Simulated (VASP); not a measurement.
# W3S in VASP: further runs, part 2 of 2

VASP 6.6.1. Earlier steps stand in the parts before.

**3. Single point, PBE**

INCAR reads:

```
SYSTEM = W3S
PREC = Accurate
ENCUT = 520
EDIFF = 1E-6
ISMEAR = 0
SIGMA = 0.1
LREAL = .False.
LASPH = .True.
NELM = 60
ALGO = Normal
ISIF = 2
LWAVE = .False.
LCHARG = .False.
LDIPOL = .True.
IDIPOL = 3
DIPOL = 0.5 0.5 0.362
GGA = PE
NBANDS = 32
```

KPOINTS reads:

```
Automatic mesh
0
Gamma
  10 10 1
  0 0 0
```

POSCAR reads:

```
W3S
1.0
    2.7571643582      0.0000000000      0.0000000000
   -0.9190547861      2.5994794860      0.0000000000
    0.0000000000      0.0000000000     19.8562161274
W S
3 1
Direct
    0.5000000000      0.5000000000      0.2014482505
    0.0000000000      0.0000000000      0.3111437109
    0.5000000000      0.5000000000      0.4208362799
    1.0000000000      1.0000000000      0.5136263307
```

Potentials or basis: VASP PAW PBE potentials, release 64 (W_sv, S).

The run is started by

```
cat potpaw_PBE.64/W_sv/POTCAR potpaw_PBE.64/S/POTCAR > POTCAR
mpirun -np 1 vasp_std > vasp.out
```

OUTCAR:

```text
SYSTEM = W3S
   PREC = Accurate
   ENCUT = 520
   EDIFF = 1E-6
   ISMEAR = 0
   LREAL = .False.
   LASPH = .True.
   NELM = 60
   ISIF = 2
   GGA = PE

 ion  position               nearest neighbor table
   1  0.500  0.500  0.201-   2 2.70   2 2.70   2 3.13   2 3.13
   2  0.000  0.000  0.311-   3 2.70   3 2.70   1 2.70   1 2.70   3 3.13   3 3.13   1 3.13   1 3.13

   3  0.500  0.500  0.421-   4 2.43   4 2.43   2 2.70   2 2.70   4 2.91   4 2.91   2 3.13   2 3.13

   4  0.000  0.000  0.514-   3 2.43   3 2.43   3 2.91   3 2.91

[... 1050 lines left out ...]
  -------------------------------------------------------------------------------------
  Total        3.0771839      1.8069270      2.0423446     -1.7964145      0.0000000      0.0000000
  in kB       34.6432397     20.3425625     22.9929161    -20.2242116      0.0000000      0.0000000
  external PRESSURE =      25.9929061 kB  Pullay stress =       0.0000000 kB

 VOLUME and BASIS-vectors are now :
 -----------------------------------------------------------------------------
  energy-cutoff  :      520.00
  volume of cell :      142.31
      direct lattice vectors                 reciprocal lattice vectors
     2.757164358  0.000000000  0.000000000     0.362691472  0.128230800  0.000000000
    -0.919054786  2.599479486  0.000000000     0.000000000  0.384692399  0.000000000
     0.000000000  0.000000000 19.856216127     0.000000000  0.000000000  0.050362063

 POSITION                                       TOTAL-FORCE (eV/Angst)
 -----------------------------------------------------------------------------------
      0.91905      1.29974      4.00000        -0.000000      0.000000      0.162987
      0.00000      0.00000      6.17814         0.000000      0.000000     -1.262686
      0.91905      1.29974      8.35622        -0.000000      0.000000      1.075180
      0.00000      0.00000     10.19868         0.000000      0.000000      0.024519
 -----------------------------------------------------------------------------------
    total drift:                               -0.000000     -0.000000      0.000508

  FREE ENERGIE OF THE ION-ELECTRON SYSTEM (eV)
  ---------------------------------------------------
  free  energy   TOTEN  =       -40.7372548054 eV

  energy  without entropy=      -40.7171404794  energy(sigma->0) =      -40.72719764

 vacuum level on the upper side and lower side of the slab         6.442         7.054
```

Run time: 6.8 min. Hardware: 1 thread of Intel Xeon 8259CL, shared host; peak memory 0.34 GiB.

What came out:

| Property | Result |
| --- | --- |
| Free energy | -40.7373 eV |
| Largest force | 1.263 eV/Å |
| Band gap on the k mesh | zero (bands 24 and 25 overlap by 1.13 eV) |

Forces on the atoms (eV/Å):
```
W    0.000  0.000  0.163
W    0.000  0.000 -1.263
W    0.000  0.000  1.075
S    0.000  0.000  0.025
```

Levels at points of the mesh, in eV from the Fermi level:
```csv
k point,band 22,band 23,band 24,band 25,band 26,band 27
"(0.00, 0.00, 0.00)",-1.51,-1.28,-0.07,0.03,1.01,1.29
"(0.50, 0.00, 0.00)",-1.75,0.42,0.63,1.08,1.45,2.10
"(0.50, 0.50, 0.00)",-1.26,0.08,0.29,0.53,1.35,2.13
```

Caveat: spin-orbit coupling is left out, which moves the levels of the heavy elements.

**4. Relaxation of the atoms, PBE**

INCAR reads:

```
SYSTEM = W3S
PREC = Accurate
ENCUT = 520
EDIFF = 1E-6
ISMEAR = 0
SIGMA = 0.1
LREAL = .FALSE.
LASPH = .TRUE.
NELM = 60
ALGO = Normal
ISIF = 2
LWAVE = .FALSE.
LCHARG = .FALSE.
LDIPOL = .TRUE.
IDIPOL = 3
DIPOL = 0.5 0.5 0.372
GGA = PE
IBRION = 2
NSW = 36
EDIFFG = -0.025
```

KPOINTS reads:

```
regular mesh
0
G
  10 10 1
  0 0 0
```

POSCAR reads:

```
W3S
1.0
    2.7571643582      0.0000000000      0.0000000000
   -0.9190547861      2.5994794860      0.0000000000
    0.0000000000      0.0000000000     19.8562161274
W S
3 1
Selective dynamics
Direct
    0.5000000000      0.5000000000      0.2014482505  F F F
    0.0000000000      0.0000000000      0.3111437109  F F F
    0.5000000000      0.5000000000      0.4208362799  F F F
    0.5000000000      0.5000000000      0.5558066077  F F T
```

The run is started by

```
cat potpaw_PBE.64/W_sv/POTCAR potpaw_PBE.64/S/POTCAR > POTCAR
mpirun -np 1 vasp_std > vasp.out
```

Wall time 5.1 min (1 thread of Intel Xeon Platinum 8559C (Emerald Rapids), shared host); peak memory 0.35 GiB.

It converged, with:

* Free energy: -40.4860 eV
* Energy gained by relaxing: 54.4 meV/atom
* Ionic steps: 5
* Band gap on the k mesh: zero (bands 24 and 25 overlap by 1.65 eV)

Step by step:
```tsv
step	energy change (eV)	largest force on free atoms (eV/Å)	pressure (GPa)
1	0.0000	1.2826	-3.53
2	-0.0745	1.1173	-3.18
3	-0.2117	0.2746	-1.64
4	-0.2162	0.1490	-0.93
5	-0.2175	0.0153	-1.20
```

Final structure:
```
W S
1.0
     2.75716    0.00000    0.00000
    -0.91905    2.59948    0.00000
     0.00000    0.00000   19.85622
W S
3 1
Direct
  0.50000 0.50000 0.20145
  0.00000 0.00000 0.31114
  0.50000 0.50000 0.42084
  0.50000 0.50000 0.54137
```

Levels at points of the mesh, in eV from the Fermi level:
```csv
k point,band 21,band 22,band 23,band 24,band 25,band 26,band 27,band 28
"(0.00, 0.00, 0.00)",-1.23,-0.91,-0.62,0.36,1.19,1.81,1.81,1.98
"(0.50, 0.00, 0.00)",-2.43,-0.87,0.13,0.98,1.43,1.83,2.23,2.74
"(0.50, 0.50, 0.00)",-2.15,-1.80,0.20,0.49,1.28,2.00,2.27,3.62
```

Caveat: spin-orbit coupling is left out, which moves the levels of the heavy elements.

**5. Summary**

```tsv
task	cell	atoms held fixed (from 0)	atoms held along some axes (from 0)	gap on the mesh (eV)	largest force (eV/Å)
single point	a = 2.757, b = 2.757, c = 19.856 Å, angles 90.0, 90.0, 109.5°, 4 atoms, atomic positions A	-	-	none	0.83
single point	a = 2.757, b = 2.757, c = 19.856 Å, angles 90.0, 90.0, 109.5°, 4 atoms, atomic positions B	-	-	none	1.26
relaxation of the atoms	atoms relaxed from a = 2.757, b = 2.757, c = 19.856 Å, angles 90.0, 90.0, 109.5°, 4 atoms, atomic positions C	[0, 1, 2]	atom 3 along a and b	none	-
```

Alike in all rows: level PBE; potentials or basis VASP PAW PBE potentials, release 64 (W_sv, S); no spin polarisation; k mesh 10 × 10 × 1; cutoff (eV) 520; smearing gaussian 0.1 eV.

Caveats: spin-orbit coupling is left out, which moves the levels of the heavy elements.

Total energies depend on the potentials used, so only differences within one code and one set of settings carry meaning.
